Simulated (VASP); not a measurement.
# Zr in VASP: further runs, part 2 of 2

VASP 6.6.1. Earlier steps stand in the parts before.

## Step 3: Electric field gradients, PBE (equal xy, yz and zx shear strains of +4 %)

INCAR

```
PREC = Accurate ; ENCUT = 400
EDIFF = 1E-8 ; ISMEAR = -1
SIGMA = 0.05 ; LREAL = F
LASPH = T ; NELM = 120
ALGO = Normal ; ISIF = 2
LWAVE = F ; LCHARG = F
GGA = PE ; LEFG = T
NBANDS = 12 ; GGA_COMPAT = F
```

KPOINTS

```
regular mesh
0
Gamma
  13 13 13
```

POSCAR

```
Zr
1.0
    2.9205415920      0.0584108318      0.0584108318
    0.0584108318      2.9205415920      0.0584108318
    0.0584108318      0.0584108318      2.9205415920
Zr
1
Direct
    0.0000000000      0.0000000000      0.0000000000
```

Potentials or basis: VASP PAW PBE potentials, release 64 (Zr_sv).

Started as:

```console
$ cat potpaw_PBE.64/Zr_sv/POTCAR > POTCAR
$ mpirun -np 1 vasp_std > vasp.out
```

OUTCAR:

```text
PREC = Accurate
   ENCUT = 400
   EDIFF = 1E-8
   ISMEAR = -1
   LREAL = F
   LASPH = T
   NELM = 120
   ISIF = 2
   GGA = PE

 ion  position               nearest neighbor table
   1  0.000  0.000  0.000-

  LATTYP: Found a trigonal (rhomboedric) cell.
 ALAT       =     2.9217095751
 COS(alpha) =     0.0403677058

  Lattice vectors:

 A1 = (   2.9205415920,   0.0584108318,   0.0584108318)
 A2 = (   0.0584108318,   2.9205415920,   0.0584108318)
 A3 = (   0.0584108318,   0.0584108318,   2.9205415920)

Analysis of symmetry for initial positions (statically):
=====================================================================
 Subroutine PRICEL returns:
 Original cell was already a primitive cell.

 Routine SETGRP: Setting up the symmetry group for a
 trigonal (rhombohedral) supercell.

 Subroutine GETGRP returns: Found 12 space group operations
 (whereof 12 operations were pure point group operations)
 out of a pool of 12 trial point group operations.

The static configuration has the point symmetry D_3d.

Analysis of symmetry for dynamics (positions and initial velocities):
=====================================================================
 Subroutine PRICEL returns:
 Original cell was already a primitive cell.

 Routine SETGRP: Setting up the symmetry group for a
 trigonal (rhombohedral) supercell.

 Subroutine GETGRP returns: Found 12 space group operations
 (whereof 12 operations were pure point group operations)
 out of a pool of 12 trial point group operations.

The dynamic configuration has the point symmetry D_3d.
[... 152 lines left out ...]
  band No.  band energies     occupation
      1     -40.6868      2.00000
      2     -18.1510      2.00000
      3     -18.1510      2.00000
      4     -18.0850      2.00000
      5       2.9204      2.00000
      6       6.3296      2.00000
      7       6.3296      2.00000
      8      13.3983      0.00000
      9      13.3983      0.00000
     10      13.5013      0.00000
     11      20.2070      0.00000
     12      20.9142      0.00000
[... 331 lines left out ...]
 k-point    24 :       0.4615    0.1538   -0.0000
  band No.  band energies     occupation
      1     -40.5231      2.00000
      2     -19.2425      2.00000
      3     -18.2768      2.00000
      4     -18.0023      2.00000
      5       6.3643      2.00000
      6       7.2988      1.99999
      7       7.7968      1.89505
      8      10.6722      0.00000
      9      11.2358      0.00000
     10      13.0188      0.00000
     11      16.9186      0.00000
     12      20.9553      0.00000

 [... further k-points ...]
[... 5 lines left out ...]
  --------------------------------------------------------------------------------------
  -------------------------------------------------------------------------------------
  Total       -0.0706380     -0.0706380     -0.0706380      0.2863845      0.2863845      0.2863845
  in kB       -4.5485530     -4.5485530     -4.5485530     18.4409964     18.4409964     18.4409964
  external PRESSURE =      -4.5485530 kB  Pullay stress =       0.0000000 kB

 VOLUME and BASIS-vectors are now :
 -----------------------------------------------------------------------------
  energy-cutoff  :      400.00
  volume of cell :       24.88
      direct lattice vectors                 reciprocal lattice vectors
     2.920541592  0.058410832  0.058410832     0.342671007 -0.006719039 -0.006719039
     0.058410832  2.920541592  0.058410832    -0.006719039  0.342671007 -0.006719039
     0.058410832  0.058410832  2.920541592    -0.006719039 -0.006719039  0.342671007

 POSITION                                       TOTAL-FORCE (eV/Angst)
 -----------------------------------------------------------------------------------
      0.00000      0.00000      0.00000         0.000000      0.000000      0.000000
 -----------------------------------------------------------------------------------
    total drift:                                0.000000      0.000000      0.000000

  FREE ENERGIE OF THE ION-ELECTRON SYSTEM (eV)
  ---------------------------------------------------
  free  energy   TOTEN  =        -7.6583578381 eV

  energy  without entropy=       -7.6399832082  energy(sigma->0) =       -7.64917052

 Electric field gradients (V/A^2)
---------------------------------------------------------------------
 ion       V_xx      V_yy      V_zz      V_xy      V_xz      V_yz
---------------------------------------------------------------------
   1      -0.000    -0.000     0.000     6.510     6.510     6.510
---------------------------------------------------------------------

 Electric field gradients after diagonalization (V/A^2)
 (convention: |V_zz| > |V_xx| > |V_yy|)
----------------------------------------------------------------------
 ion       V_xx      V_yy      V_zz     asymmetry (V_yy - V_xx)/ V_zz
----------------------------------------------------------------------
   1      -6.510    -6.510    13.019       0.000
----------------------------------------------------------------------

           NMR quadrupolar parameters

 Cq : quadrupolar parameter    Cq=e*Q*V_zz/h
 eta: asymmetry parameters     (V_yy - V_xx)/ V_zz
 Q  : nuclear electric quadrupole moment in mb (millibarn)
----------------------------------------------------------------------
 ion       Cq(MHz)       eta       Q (mb)
----------------------------------------------------------------------
   1       0.031       0.000       1.000
----------------------------------------------------------------------
```

It took 56 s on 1 thread of Intel Xeon 8481C, shared host; peak memory 0.15 GiB.

Results:

```yaml
Free_energy: -7.6584 eV
Pressure: -0.5 GPa
Band_gap_on_the_k_mesh: zero (bands 6 and 7 overlap by 2.36 eV)
Largest_electric_field_gradient_by_atom: Zr +13.0 V/Å²
```

Stress tensor (GPa, compression positive):
```
-0.45  1.84  1.84
 1.84 -0.45  1.84
 1.84  1.84 -0.45
```

Electric field gradients, principal values (V/Å²):
```tsv
atom	least	middle	greatest (by size)
1 Zr	-6.510	-6.510	13.019
```

Caveat: the cell differs from its parent crystal (equal xy, yz and zx shear strains of +4 %); without QUAD_EFG the Cq values of the log hold for a quadrupole moment of 1 mb, not for the nuclei.
